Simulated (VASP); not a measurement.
**Cu: single point with r2SCAN**

Crystal: Cu.

```
CELL_PARAMETERS angstrom
1.82062 1.82062 0.00000
-1.82062 1.82062 0.00000
0.00000 0.00000 3.43360
ATOMIC_POSITIONS crystal
Cu 0.00000 0.00000 0.00000
Cu 0.50000 0.50000 0.50000
```

This cell differs from its parent crystal: uniaxial strain along c: -4.0 %, then relaxed in part.

| Property | Result |
| --- | --- |
| Program | VASP 6.6.1 |
| Task | single point |
| Functional | r2SCAN |
| Potentials or basis | VASP PAW PBE potentials, release 64 (Cu) |
| Cutoff | 520 eV |
| k mesh | 20 × 20 × 14 |
| Occupations | gaussian, width 0.1 eV |
| Spin | no spin polarisation |
| Dipole correction | no |
| Further INCAR settings | ALGO = Normal; EDIFF = 1e-07; NBANDS = 18 |

| Property | Result |
| --- | --- |
| Pressure | 1.7 GPa |
| Band gap on the k mesh | zero (bands 11 and 12 overlap by 8.76 eV) |

Stress tensor (GPa, compression positive):
```
0.75 0.00 0.00
0.00 0.75 0.00
0.00 0.00 3.51
```

Levels at points of the mesh, in eV from the Fermi level:
| k point | band 8 | band 9 | band 10 | band 11 | band 12 | band 13 | band 14 | band 15 |
| --- | --- | --- | --- | --- | --- | --- | --- | --- |
| (0.00, 0.00, 0.00) | -2.29 | -1.83 | -1.62 | -1.62 | 2.50 | 8.76 | 13.07 | 13.07 |
| (0.50, 0.00, 0.00) | -2.81 | -2.45 | -2.45 | -0.53 | -0.53 | 10.96 | 10.96 | 12.57 |
| (0.50, 0.50, 0.00) | -1.74 | -1.56 | -1.56 | 1.09 | 1.09 | 7.14 | 7.14 | 14.56 |
| (0.00, 0.00, 0.50) | -2.65 | -2.65 | -2.65 | -2.21 | -2.21 | 17.71 | 17.71 | 17.71 |
| (0.50, 0.00, 0.50) | -1.86 | -1.73 | -1.73 | -1.17 | -1.17 | 4.16 | 4.16 | 21.67 |
| (0.50, 0.50, 0.50) | -2.43 | -1.74 | -1.74 | 6.55 | 6.55 | 6.55 | 6.55 | 8.39 |

It took 7 min on 1 thread of Intel(R) Xeon(R) Platinum 8488C (Sapphire Rapids) (shared host), peak memory 0.28 GiB.

Caveat: the cell differs from its parent crystal (uniaxial strain along c: -4.0 %, then relaxed in part); the PAW data sets were made with another functional, which shifts forces and pressure a little.
